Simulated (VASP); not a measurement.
Runs of VASP 6.6.1 on SiRu. The structure is that of space group Pm-3m (No. 221), or close to it. The cells are those of the table. 

```csv
potentials or basis,cell,cutoff (eV),second run,gap on the mesh (eV),pressure (GPa)
"VASP PAW PBE potentials, release 64 (Si, Ru_pv)","a = 2.819, b = 2.965, c = 2.965 Å, 2 atoms",520,-,none,6.1
"VASP PAW PBE potentials, release 64 (Si, Ru_pv)","a = 3.112, b = 2.900, c = 2.900 Å, 2 atoms",520,-,none,-7.0
"VASP PAW PBE potentials, release 64 (Si, Ru_sv)","a = 3.112, b = 2.892, c = 2.892 Å, 2 atoms",600,valence_matched,none,(a)
"VASP PAW PBE potentials, release 64 (Si, Ru_pv)","a = 3.053, b = 2.912, c = 2.912 Å, 2 atoms",520,-,none,-5.1
"VASP PAW PBE potentials, release 64 (Si, Ru_pv)","a = 3.053, b = 2.907, c = 2.907 Å, 2 atoms",520,-,none,-4.2
"VASP PAW PBE potentials, release 64 (Si, Ru_pv)","a = 2.819, b = 2.962, c = 2.962 Å, 2 atoms",520,-,none,6.7
"VASP PAW PBE potentials, release 64 (Si, Ru_pv)","a = 2.936 Å, 2 atoms",520,-,none,(b)
"VASP PAW PBE potentials, release 64 (Si, Ru_pv)","a = 3.112, b = 2.892, c = 2.892 Å, 2 atoms",520,-,none,(c)
```

Alike in all rows: task single point; level PBE; no spin polarisation; k mesh 14 × 14 × 14; smearing gaussian 0.1 eV.

Problem. Estimate the missing entries.

Solution. (a) -5.9; (b) 0.0; (c) -5.7.

A k mesh can miss the band edges, and the runs leave out spin-orbit coupling on Ru.

A gap of «none» marks levels without a gap at the run's occupations.

The runs don't all hold the same shells in valence.

Cost: 8 timed runs behind this (PBE single point; inputs of 2 atoms) took 18 to 52 s of wall time each (median 36 s), on one MPI rank of Intel Xeon Platinum 8488C (Sapphire Rapids) or Intel Xeon Platinum 8559C (Emerald Rapids). Launch command: `mpirun -np 1 vasp_std > vasp.out`. The hosts were shared with other jobs.
